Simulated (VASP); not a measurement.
A run of VASP 6.6.1 is set up as follows.

Contents of POSCAR:

```
AcC
1.0
    3.8932117093     -0.0000000001      0.0000000000
   -1.9466058546      3.3716202426      0.0000000000
    0.0000000000      0.0000000000      3.4610292242
Ac C
1 1
Direct
    0.0000000000      0.0000000000      0.0000000000
    0.6666666667      0.3333333333      0.5000000000
```

File INCAR.step1:

```
PREC = Accurate
ENCUT = 600
ISMEAR = 0
SIGMA = 0.05
LREAL = False
LASPH = True
NELM = 100
GGA = PE
ALGO = Normal
EDIFF = 1E-4
LWAVE = True
LCHARG = False
```

The input INCAR.step2:

```
PREC = Accurate
ENCUT = 600
EDIFF = 1E-6
ISMEAR = 0
SIGMA = 0.05
LREAL = False
LASPH = True
NELM = 100
ALGO = Normal
ISIF = 4
LWAVE = False
LCHARG = False
METAGGA = R2SCAN
LMIXTAU = True
IBRION = 2
NSW = 60
EDIFFG = -0.01
ISTART = 1
```

File KPOINTS:

```
Automatic mesh
0
Gamma
  10 10 10
```

Potentials or basis: VASP PAW PBE potentials, release 64 (Ac, C).

Command:

```console
$ cat potpaw_PBE.64/Ac/POTCAR potpaw_PBE.64/C/POTCAR > POTCAR
$ cp INCAR.step1 INCAR
$ mpirun -np 1 vasp_std > vasp.out
$ cp INCAR.step2 INCAR
$ mpirun -np 1 vasp_std > vasp.out
```

Q: Predict the band gap on the k mesh.

A: Zero (an odd number of electrons rules out a gap without spin polarisation).

The path:
| step | energy change (eV) | largest force (eV/Å) | pressure (GPa) | volume (Å³) |
| --- | --- | --- | --- | --- |
| 1 | 0.0000 | 0.0000 | -2.62 | 45.43 |
| 2 | -0.0002 | 0.0000 | -2.55 | 45.43 |
| 3 | -0.0003 | 0.0000 | -2.54 | 45.43 |

Caveat: the PAW data sets were made with another functional, which shifts forces and pressure a little; spin-orbit coupling is left out, which moves the levels of the heavy elements; an odd number of electrons without spin polarisation forces a metal; a magnetic or distorted state may lie lower.

Cost: the r2SCAN cell relaxation behind this (2 atoms in its input) needed 2.9 min of wall time on one MPI rank of Intel Xeon 6975P-C (Granite Rapids). The host was shared with other jobs, which can slow a run.
